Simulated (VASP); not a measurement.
# BN in VASP: further runs

Runs on BN. Level: PBE. Tasks: G0W0 quasiparticle levels.

All numbers are computed with VASP 6.6.1; they aren't measurements. Logs are shortened: lines on timing, memory, paths and dates and some standing lists are left out, and cuts for length are marked.

### Step 1. The cell of the first run

The cell holds a slab with vacuum, 2 atoms: a = 2.504 Å, b = 2.504 Å, c = 10.000 Å, α = 90.00°, β = 90.00°, γ = 120.00°.

### Step 2. G0W0 quasiparticle levels, PBE

POSCAR

```
BN
1.0
    2.5040000000      0.0000000000      0.0000000000
   -1.2520000000      2.1685276111      0.0000000000
    0.0000000000      0.0000000000     10.0000000000
B N
1 1
Direct
    0.3333333333      0.6666666667      0.5000000000
    0.6666666667      0.3333333333      0.5000000000
```

INCAR.step1

```
PREC     = Accurate       # precision mode
ENCUT    = 500            # plane-wave cutoff, eV
EDIFF    = 1E-8           # SCF threshold, eV
ISMEAR   = 0              # smearing method
SIGMA    = 0.01           # smearing width, eV
LREAL    = False          # projectors in reciprocal space
LASPH    = True           # aspherical terms in the spheres
NELM     = 80             # most SCF steps
ALGO     = Normal         # electronic algorithm
LWAVE    = True           # write WAVECAR
LCHARG   = False          # write CHGCAR
GGA      = PE             # functional
```

INCAR.step2

```
PREC     = Accurate       # precision mode
ENCUT    = 500            # plane-wave cutoff, eV
EDIFF    = 1E-8           # SCF threshold, eV
ISMEAR   = 0              # smearing method
SIGMA    = 0.01           # smearing width, eV
LREAL    = False          # projectors in reciprocal space
LASPH    = True           # aspherical terms in the spheres
NELM     = 1              # most SCF steps
ALGO     = Exact          # electronic algorithm
LWAVE    = True           # write WAVECAR
LCHARG   = False          # write CHGCAR
GGA      = PE             # functional
NBANDS   = 183            # bands
LOPTICS  = True           # frequency-dependent dielectric function
ISTART   = 1
```

INCAR.step3

```
PREC     = Accurate       # precision mode
ENCUT    = 500            # plane-wave cutoff, eV
EDIFF    = 1E-8           # SCF threshold, eV
ISMEAR   = 0              # smearing method
SIGMA    = 0.01           # smearing width, eV
LREAL    = False          # projectors in reciprocal space
LASPH    = True           # aspherical terms in the spheres
ALGO     = EVGW0          # electronic algorithm
LWAVE    = False          # write WAVECAR
LCHARG   = False          # write CHGCAR
GGA      = PE             # functional
NELMGW   = 1            
NBANDS   = 183            # bands
ENCUTGW  = 86.7           # cutoff of the response function
NOMEGA   = 48             # frequency points
PRECFOCK = Fast         
ISTART   = 1            
NBANDSGW = 12
```

KPOINTS

```
regular mesh
0
Gamma
  3 3 1
```

Potentials or basis: VASP PAW PBE potentials, release 64 (B_GW, N_GW).

Started as:

```
cat potpaw_PBE.64/B_GW/POTCAR potpaw_PBE.64/N_GW/POTCAR > POTCAR
cp INCAR.step1 INCAR
mpirun -np 1 vasp_std > vasp.out
cp INCAR.step2 INCAR
mpirun -np 1 vasp_std > vasp.out
cp INCAR.step3 INCAR
mpirun -np 1 vasp_std > vasp.out
```

OUTCAR:

```text
PREC = Accurate
   ENCUT = 500
   EDIFF = 1E-8
   ISMEAR = 0
   LREAL = False
   LASPH = True
   GGA = PE
   NELMGW = 1
   ENCUTGW = 86.7
   PRECFOCK = Fast
   ISTART = 1

 ion  position               nearest neighbor table
   1  0.333  0.667  0.500-   2 1.45   2 1.45   2 1.45
   2  0.667  0.333  0.500-   1 1.45   1 1.45   1 1.45

  LATTYP: Found a hexagonal cell.
 ALAT       =     2.5040000000
 C/A-ratio  =     3.9936102236

  Lattice vectors:

 A1 = (   2.5040000000,   0.0000000000,   0.0000000000)
 A2 = (  -1.2520000000,   2.1685276111,   0.0000000000)
 A3 = (   0.0000000000,   0.0000000000,  10.0000000000)

Analysis of symmetry for initial positions (statically):
=====================================================================
 Subroutine PRICEL returns:
 Original cell was already a primitive cell.

 Routine SETGRP: Setting up the symmetry group for a
 hexagonal supercell.

 Subroutine GETGRP returns: Found 12 space group operations
 (whereof 12 operations were pure point group operations)
 out of a pool of 24 trial point group operations.

The static configuration has the point symmetry D_3h.

Analysis of symmetry for dynamics (positions and initial velocities):
=====================================================================
 Subroutine PRICEL returns:
 Original cell was already a primitive cell.

 Routine SETGRP: Setting up the symmetry group for a
 hexagonal supercell.

 Subroutine GETGRP returns: Found 12 space group operations
 (whereof 12 operations were pure point group operations)
 out of a pool of 24 trial point group operations.

The dynamic configuration has the point symmetry D_3h.

 Subroutine INISYM returns: Found 12 space group operations
 (whereof 12 operations are pure point group operations),
 and found     1 'primitive' translations

----------------------------------------------------------------------------------------

                                     Primitive cell

  volume of cell :      54.2999

  direct lattice vectors                    reciprocal lattice vectors
     2.504000000  0.000000000  0.000000000     0.399361022  0.230571194  0.000000000
    -1.252000000  2.168527611  0.000000000     0.000000000  0.461142388  0.000000000
     0.000000000  0.000000000 10.000000000     0.000000000  0.000000000  0.100000000

  length of vectors
     2.504000000  2.504000000 10.000000000     0.461142388  0.461142388  0.100000000

  position of ions in fractional coordinates (direct lattice)
     0.333333333  0.666666667  0.500000000
     0.666666667  0.333333333  0.500000000

  ion indices of the primitive-cell ions
   primitive index   ion index
                 1           1
                 2           2

----------------------------------------------------------------------------------------

 KPOINTS: regular mesh

Automatic generation of k-mesh.
 Grid dimensions read from file:
 generate k-points for:    3    3    1

 Generating k-lattice:

  Cartesian coordinates                     Fractional coordinates (reciprocal lattice)
     0.133120341  0.076857065  0.000000000     0.333333333  0.000000000  0.000000000
     0.000000000  0.153714129  0.000000000     0.000000000  0.333333333  0.000000000
     0.000000000  0.000000000  0.100000000     0.000000000  0.000000000  1.000000000

  Length of vectors
     0.153714129  0.153714129  0.100000000

  Shift w.r.t. Gamma in fractional coordinates (k-lattice)
     0.000000000  0.000000000  0.000000000

 Subroutine IBZKPT returns following result:
 ===========================================

 Found      3 irreducible k-points:

 Following reciprocal coordinates:
            Coordinates               Weight
  0.000000  0.000000  0.000000      1.000000
  0.333333  0.000000  0.000000      6.000000
  0.333333  0.333333  0.000000      2.000000
   k-points           NKPTS =      3   k-points in BZ     NKDIM =      9   number of bands    NBANDS=    183
   number of dos      NEDOS =    301   number of ions     NIONS =      2
   total plane-waves  NPLWV =  25920
   dimension x,y,z NGX =    18 NGY =   18 NGZ =   80
   dimension x,y,z NGXF=    36 NGYF=   36 NGZF=  160
   ions per type =               1   1
   NGX,Y,Z   is equivalent  to a cutoff of  11.95, 11.95, 13.30 a.u.
   NGXF,Y,Z  is equivalent  to a cutoff of  23.90, 23.90, 26.60 a.u.
 SYSTEM =  unknown system
   PREC   = accura    normal or accurate (medium, high low for compatibility)
   ISTART =      1    job   : 0-new  1-cont  2-samecut
   ICHARG =      0    charge: 1-file 2-atom 10-const
   ISPIN  =      1    spin polarized calculation?
   LNONCOLLINEAR =      F non collinear calculations
   LSORBIT =      F    spin-orbit coupling
   LASPH  =      T    aspherical Exc in radial PAW
   ENCUT  =  500.0 eV  36.75 Ry    6.06 a.u.   4.57  4.57 18.23*2*pi/ulx,y,z
   NELM   =     60;   NELMIN=  2; NELMDL=  0     # of ELM steps
   EDIFF  = 0.1E-07   stopping-criterion for ELM
   LREAL  =      F    real-space projection
   EDIFFG = 0.1E-06   stopping-criterion for IOM
   NSW    =      0    number of steps for IOM
   IBRION =     -1    ionic relax: 0-MD 1-quasi-New 2-CG
   NFREE  =      0    steps in history (QN), initial steepest desc. (CG)
   ISIF   =      0    stress and relaxation
   ISYM   =      3    0-nonsym 1-usesym 2-fastsym
   POTIM  = 0.5000    time-step for ionic-motion
   TEBEG  =    0.0;   TEEND  =   0.0 temperature during run
   PSTRESS=    0.0 pullay stress
   NELECT =       8.0000    total number of electrons
   NUPDOWN=      -1.0000    fix difference up-down
   EMIN   =  10.00;   EMAX   =-10.00  energy-range for DOS
   EFERMI =   0.00;   METHOD = LEGACY
   ISMEAR =     0;   SIGMA  =   0.01  broadening in eV -4-tet -1-fermi 0-gaus
   EFERMI_NEDOS =   21; number of points for ismear=-14 and -15
   IALGO  =     38    algorithm
   IMIX   =      4    mixing-type and parameters
     AMIX     =   0.40;   BMIX     =  1.00
     AMIX_MAG =   1.60;   BMIX_MAG =  1.00
  volume/ion in A,a.u.               =      27.15       183.22
  Fermi-wavevector in a.u.,A,eV,Ry     =   0.864646  1.633944 10.171891  0.747613
  Thomas-Fermi vector in A             =   1.982773
   LORBIT       =      0    0 simple, 1 ext, 2 COOP (PROOUT), +10 PAW based schemes
   GGA     = PE    functional components
   LHFCALC =     T    Hartree Fock is set to
   PRECFOCK=fast      Normal, Fast or Accurate (Low or Medium for compatibility)
   ENCUT4O =  -1.0   cutoff for four orbital integrals eV
   NKREDX  =     1    reduce k-point grid by
   NKREDY  =     1    reduce k-point grid by
   NKREDZ  =     1    reduce k-point grid by
   AEXX    =    1.0000 exact exchange contribution
   HFSCREEN=    0.0000 screening length (either q_TF or 0.3 A-1)
   HFSCREENC=   0.0000 screening length for correlation (either q_TF or 0.3 A-1)
   ENCUTFOCK=  -1.0 apply spherical cutoff to Coloumb kernel
   IVDW    =     0    specifies the selected vdW correction
   LEPSILON=     F    determine dielectric tensor
   LRPA    =     F    only Hartree local field effects (RPA)
   LRPAFORCE           =     F    calculate RPA forces
   ENCUTGW             =  86.7    cutoff for response function in eV
   ENCUTGWSOFT         =  69.4    soft cutoff for Coulomb kernel in GW response function in eV
   ENCUTLF             =  -1.0    cutoff for local field effects
   NELMGW              =     1    number of iterations in solving QP/BSE equation
   NELMHF              =     1    number of iterations in the inner HF iteration
   NKREDLFX            =     1    NKREDLFY  =   1   NKREDLFZ  =   1
 non-spin polarized calculation
 Gauss-broadening in eV      SIGMA  =   0.01
  energy-cutoff  :      500.00
  volume of cell :       54.30
 maximum number of plane-waves:      1386
 NGX is ok and might be reduce to    18
  NGX = 12; NGY = 12; NGZ = 48
   NGX =  9   NGY =  9   NGZ = 37
 maximum number of plane-waves:       108
 NGX is ok and might be reduce to    10

 QP shifts <psi_nk| G(iteration)W_0 |psi_nk>: iteration 1
 for sc-GW calculations column KS-energies equals QP-energies in previous step
 and V_xc(KS)=  KS-energies - (<T + V_ion + V_H > + <T+V_H+V_ion>^1  + <V_x>^1)

 k-point   1 :       0.0000    0.0000    0.0000
  band No.  KS-energies  QP-energies   sigma(KS)   V_xc(KS)     V^pw_x(r,r')   Z            occupation Imag(sigma)

      1     -20.7440     -23.4074     -19.3438     -16.0994     -26.7179       0.8209       2.0000       1.3297
      2      -8.3323     -10.2185     -15.4742     -13.0128     -18.5450       0.7663       2.0000       0.2374
      3      -4.4010      -5.9914     -20.1297     -18.1781     -23.0027       0.8149       2.0000       0.1148
      4      -4.4010      -5.9914     -20.1297     -18.1781     -23.0027       0.8149       2.0000       0.1148
      5       1.4564       1.5083      -3.3017      -3.3610      -1.1317       0.8737       0.0000      -0.0780
      6       3.1035       3.2301      -3.2477      -3.3931      -1.1867       0.8709       0.0000      -0.0803
      7       4.1760       3.8688      -3.2532      -2.9026      -1.1862       0.8764       0.0000      -0.0766
      8       8.1983       9.0885      -6.7900      -7.8935      -3.5925       0.8067       0.0000      -0.1777
      9       8.5072      11.0532     -11.1364     -14.2711      -7.0091       0.8122       0.0000      -0.1106
     10       8.5072      11.0532     -11.1364     -14.2711      -7.0091       0.8122       0.0000      -0.1106
     11       9.2060      10.1803      -7.4388      -8.6316      -3.9400       0.8169       0.0000      -0.1443
     12      11.3007      12.6796      -7.7640      -9.3901      -3.0378       0.8480       0.0000      -0.6496

 k-point   2 :       0.3333    0.0000    0.0000
  band No.  KS-energies  QP-energies   sigma(KS)   V_xc(KS)     V^pw_x(r,r')   Z            occupation Imag(sigma)

      1     -18.7971     -21.2015     -19.7579     -16.6899     -26.6826       0.7837       2.0000       1.1362
      2      -9.9533     -11.9334     -18.7621     -16.1984     -22.5908       0.7724       2.0000       0.2336
      3      -6.6524      -8.3904     -19.5167     -17.3481     -22.7432       0.8014       2.0000       0.1435
      4      -5.6690      -7.4006     -16.1838     -14.0154     -18.4348       0.7985       2.0000       0.1359
      5       3.9861       5.7120      -9.8515     -12.0018      -6.3557       0.8026       0.0000      -0.1166
      6       4.8508       5.1427      -3.9946      -4.3337      -1.5451       0.8609       0.0000      -0.0909
      7       6.9868       7.1813      -3.3032      -3.5297      -0.8436       0.8586       0.0000      -0.1122
      8       7.0134       7.8672      -6.9027      -7.9171      -3.8395       0.8417       0.0000      -0.0989
      9       8.3228       9.0232      -5.9951      -6.8182      -3.1025       0.8510       0.0000      -0.1013
     10      12.3669      12.6038      -3.9087      -4.1842      -1.1000       0.8599       0.0000      -0.2107
     11      13.0947      14.1940      -7.3250      -8.6667      -3.6339       0.8193       0.0000      -0.2801
     12      15.0878      15.5137      -4.1179      -4.6094      -1.3374       0.8664       0.0000      -0.2094

 k-point   3 :       0.3333    0.3333    0.0000
  band No.  KS-energies  QP-energies   sigma(KS)   V_xc(KS)     V^pw_x(r,r')   Z            occupation Imag(sigma)

      1     -17.0651     -19.4522     -20.5720     -17.6389     -27.1759       0.8139       2.0000       0.9879
      2     -10.9918     -12.8719     -18.0788     -15.5846     -21.9879       0.7538       2.0000       0.2649
      3     -10.2494     -12.3483     -18.6159     -15.8801     -22.4992       0.7672       2.0000       0.2189
      4      -3.0593      -4.4779     -18.1571     -16.4010     -20.2136       0.8078       2.0000       0.1054
      5       1.5971       3.2149      -8.8462     -10.8329      -5.1122       0.8143       0.0000      -0.1049
      6       9.2660      10.1246      -5.8232      -6.8503      -2.4552       0.8360       0.0000      -0.1305
      7      10.2734      11.6013      -8.2442      -9.9271      -4.2484       0.7891       0.0000      -0.2511
      8      11.4825      12.1926      -5.3709      -6.2147      -2.3125       0.8416       0.0000      -0.1617
      9      11.9469      12.1666      -3.2772      -3.5294      -0.8326       0.8712       0.0000      -0.1501
     10      13.2472      13.5033      -3.1415      -3.4361      -0.7066       0.8692       0.0000      -0.2001
     11      13.5050      13.3255      -3.4436      -3.2375      -1.2035       0.8706       0.0000      -0.1453
     12      13.9052      13.8851      -2.5631      -2.5403      -0.2691       0.8835       0.0000      -0.1999
```

It took 60 s on 1 thread of AMD EPYC 7R13, shared host; peak memory 0.31 GiB.

What came out:

| Quantity | Value |
| --- | --- |
| Band gap on the k mesh, mean-field level | 4.52 eV, indirect (least direct gap 4.66 eV) |
| Quasiparticle gap | 5.99 eV |
| Least direct quasiparticle gap | 7.50 eV |

Caveat: the k points lie up to 0.97 Å⁻¹ apart; bands, screening cutoff and mesh are small and nothing is extrapolated, so the quasiparticle values aren't converged.

(Continued in part 2 of 2.)
